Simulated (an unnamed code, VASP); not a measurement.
## Two plane-wave programs on BP

INCAR

```
SYSTEM = BP
ALGO = Normal ; EDIFF = 1E-6
ENCUT = 520 ; GGA = PE
ISIF = 2 ; ISMEAR = -1
LASPH = .True. ; LCHARG = .True.
LELF = .True. ; LREAL = .False.
LVHAR = .True. ; LWAVE = .False.
NBANDS = 11 ; NELM = 60
PREC = Accurate ; SIGMA = 0.02
```

Contents of KPOINTS:

```
k-points
0
Gamma
  10 10 10
  0 0 0
```

POSCAR

```
BP
1.0
    0.0179056203      2.2635381325      2.2635381325
    2.2635381325      0.0179056203      2.2635381325
    2.2635381325      2.2635381325      0.0179056203
B P
1 1
Direct
    0.0003197658      0.0003197658      0.0003197658
    0.2496802342      0.2496802342      0.2496802342
```

Input for the unnamed code:

```yaml
crystal:
  lattice:
    - [0.0179056203, 2.2635381325, 2.2635381325]
    - [2.2635381325, 0.0179056203, 2.2635381325]
    - [2.2635381325, 2.2635381325, 0.0179056203]
  atoms:
    - { symbol: B, position: [0.0003197658, 0.0003197658, 0.0003197658] }
    - { symbol: P, position: [0.2496802342, 0.2496802342, 0.2496802342] }
kpoints:
  mp_grid: { grid: [10, 10, 10] }
  band_path:
    path:
      - [0.0, 0.0, 0.0]
      - [-0.5, -0.5, 0.0]
      - [-0.375, -0.375, 0.25]
      - [-0.375, 0.0, 0.375]
      - [0.0, 0.0, 0.5]
      - [-0.5, -0.25, 0.25]
      - [-0.001302, 0.417969, 0.417969]
    npoints: 1
hamiltonian:
  xc: pbe
scf:
  occupations: { method: fermi_dirac, width: 0.02 }
  n_extra_bands: 4
output:
  forces: true
  stress: true
  eigenvalues: true
  write_density: true
  write_potential: true
  elf: true
  volumetric_format: npy
```

Change from the starting cell: epitaxial_111 strain -1.0%.

Alike in both runs: task single point; functional PBE; k mesh 10 × 10 × 10; occupations fermi-dirac, width 0.02 eV; no spin polarisation.

|  | VASP | unnamed code |
| --- | --- | --- |
| version | VASP 6.6.1 | unnamed code |
| potentials or method | VASP PAW PBE potentials, release 64 (B, P) | plane waves, PAW |
| plane-wave cutoff (eV) | 520 | 420 |
| valence electrons in the cell | 8 | 8 |

```csv
,VASP,unnamed code,unnamed code less VASP
gap on the k mesh at the Fermi level (eV),1.17,1.18,+0.005
pressure (GPa),4.2,4.5,+0.25
"traceless stress, the component that is largest in VASP (GPa)",-1.55,-1.55,+0.003
rms of the force components (eV/Å),0.005,0.006,+0.0004
```

Atom by atom the forces differ by 0.000 eV/Å (rms over components). With one functional, cell and mesh, what is left measures potentials, basis and numerics.

Cost of the runs:

|  | unnamed code | VASP |
| --- | --- | --- |
| wall time | 1.5 s | not given |
| run on | 2 threads | 1 core |
| processor | AMD EPYC 7R13 (Zen 3) | Intel Xeon 8259CL |
| launch command | `dft run input.yaml --threads 2 --pin off --max-ram 29491MiB --backend cpu --events-out ev --progress --plain --runs-dir out` | `mpirun -np 1 vasp_std > vasp.out` |

Each run was timed once on a shared host, so it is rough. A run may also have computed things that aren't shown. The unnamed code was a development build. These times show the scale of the cost.
